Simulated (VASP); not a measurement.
Set up this calculation in VASP 6.6.1, as the native input.

```yaml
Task: single point
Functional: PBE
Potentials_or_basis: VASP PAW PBE potentials, release 64 (Ti_sv, Mo_sv)
Cutoff: 500 eV
k_mesh: 5 × 5 × 5
Occupations: gaussian, width 0.2 eV
Spin: no spin polarisation
Dipole_correction: no
Further_INCAR_settings: ALGO = Normal; EDIFF = 1e-06; NBANDS = 39
```

The structure of Ti4Mo lies in POSCAR:

```
Ti4Mo
1.0
   -2.9949182819      2.9949182819      2.3644563191
    2.9949182819     -2.9949182819      2.3644563191
    2.9949182819      2.9949182819     -2.3644563191
Ti Mo
4 1
Direct
    0.6275216088      0.1861865281      0.8137081368
    0.3724783912      0.8138134719      0.1862918632
    0.8138134719      0.6275216088      0.4413350807
    0.1861865281      0.3724783912      0.5586649193
    0.0000000000      0.0000000000      0.0000000000
```

One way to write it, as run:

INCAR

```
SYSTEM = Ti4Mo
PREC     = Accurate       ! precision mode
ENCUT    = 500            ! plane-wave cutoff, eV
EDIFF    = 1E-6           ! SCF threshold, eV
ISMEAR   = 0              ! smearing method
SIGMA    = 0.2            ! smearing width, eV
LREAL    = .FALSE.        ! projectors in reciprocal space
LASPH    = .TRUE.         ! aspherical terms in the spheres
NELM     = 120            ! most SCF steps
ALGO     = Normal         ! electronic algorithm
ISIF     = 2              ! what is computed and relaxed
LWAVE    = .FALSE.        ! write WAVECAR
LCHARG   = .TRUE.         ! write CHGCAR
GGA      = PE             ! functional
LELF     = .TRUE.         ! ELF
LVHAR    = .TRUE.       
NBANDS   = 39             ! bands
GGA_COMPAT= .FALSE.
```

KPOINTS

```
regular mesh
0
G
  5 5 5
  0 0 0
```

Potentials or basis: VASP PAW PBE potentials, release 64 (Ti_sv, Mo_sv).

Launch:

```bash
$ cat potpaw_PBE.64/Ti_sv/POTCAR potpaw_PBE.64/Mo_sv/POTCAR > POTCAR
$ mpirun -np 1 vasp_std > vasp.out
```

It gave:

```yaml
Pressure: 0.0 GPa
Largest_force: 0.020 eV/Å
Band_gap_on_the_k_mesh: zero (bands 31 and 32 overlap by 0.14 eV)
```

Wall time 74 s on 1 thread of Intel(R) Xeon(R) Processor (Emerald Rapids) (shared host), peak memory 0.23 GiB.
